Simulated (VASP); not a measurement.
Input of a VASP 6.6.1 run:

POSCAR

```
AlP
1.0
    0.0000000000      2.7072075025      2.7072075025
    2.7072075025      0.0000000000      2.7072075025
    2.7072075025      2.7072075025      0.0000000000
P Al
1 1
Direct
    0.7500000000      0.7500000000      0.7500000000
    0.0000000000      0.0000000000      0.0000000000
```

File INCAR.step1:

```
SYSTEM = AlP
PREC = Accurate
ENCUT = 550
ISMEAR = -1
SIGMA = 0.05
LREAL = .False.
LASPH = .True.
NELM = 120
NBANDS = 11
GGA = PE
ALGO = Normal
EDIFF = 1E-5
LWAVE = .True.
LCHARG = .False.
GGA_COMPAT = .False.
```

Contents of INCAR.step2:

```
SYSTEM = AlP
PREC = Accurate
ENCUT = 550
EDIFF = 1E-6
ISMEAR = -1
SIGMA = 0.05
LREAL = .False.
LASPH = .True.
NELM = 120
ALGO = Normal
ISIF = 2
LWAVE = .False.
LCHARG = .True.
METAGGA = R2SCAN
LMIXTAU = .True.
LELF = .True.
LVHAR = .True.
NBANDS = 11
ISTART = 1
GGA_COMPAT = .False.
```

File KPOINTS:

```
regular mesh
0
Gamma
  8 8 8
  0 0 0
```

Potentials or basis: VASP PAW PBE potentials, release 64 (P, Al).

Command:

```bash
$ cat potpaw_PBE.64/P/POTCAR potpaw_PBE.64/Al/POTCAR > POTCAR
$ cp INCAR.step1 INCAR
$ mpirun -np 1 vasp_std > vasp.out
$ cp INCAR.step2 INCAR
$ mpirun -np 1 vasp_std > vasp.out
```

**Question.** What does it give for the pressure?

**Answer.** 3.1 GPa.

**Question.** What does it give for the band gap on the k mesh?

**Answer.** 1.86 eV (least direct gap 4.09 eV).

Caveat: the cell stands under pressure; the PAW data sets were made with another functional, which shifts forces and pressure a little. A k mesh can miss the band edges.

Timing: the r2SCAN single point behind this (2 atoms in its input) took 97 s of wall time on one MPI rank of Intel Xeon 8259CL. The host was shared with other jobs, which can slow a run.
